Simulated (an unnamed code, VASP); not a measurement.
## One calculation of P, two programs

```xyz
1
Lattice="4.1447 0.0000 0.0000 0.0000 4.1447 0.0000 0.0000 0.0000 4.3123" Properties=species:S:1:pos:R:3 pbc="T T T"
P     0.0000    0.0000    0.0000
```

Change from the starting cell: strain -0.030 along x and y, -0.015 along z, atoms carried along.

Alike in both runs: task single point; functional PBEsol; dispersion D3(BJ); k mesh 12 × 12 × 12; occupations gaussian, width 0.15 eV; no spin polarisation.

```csv
,VASP,unnamed code
version,VASP 6.6.1,unnamed code
potentials or method,"VASP PAW PBE potentials, release 64 (P)","scalar-relativistic, plane waves, PAW"
plane-wave cutoff (eV),520,420
valence electrons in the cell,5,5
```

```csv
,VASP,unnamed code,unnamed code less VASP
gap on the k mesh at the Fermi level (eV),none,none,-
pressure (GPa),-4.8,-4.8,+0.01
"traceless stress, the component that is largest in VASP (GPa)",0.50,0.50,0.000
```

VASP's potentials were made for PBE, not for PBEsol. A gap of «none» marks a metal or a gap that the smearing closes.

Cost of the runs:

|  | VASP | unnamed code |
| --- | --- | --- |
| wall time | not given | 4.8 s |
| run on | 1 core | 1 thread |
| processor | Intel Xeon 6975P-C (Granite Rapids) | Arm Neoverse V2 |
| launch command | `mpirun -np 1 vasp_std > vasp.out` | `dft run input.yaml --threads 1 --pin off --max-ram 2560MiB --backend cpu --events-out ev --progress --plain --runs-dir out` |

Each run was timed once on a shared host, so it is rough. A time includes anything else that the run computed. The unnamed code was a development build.
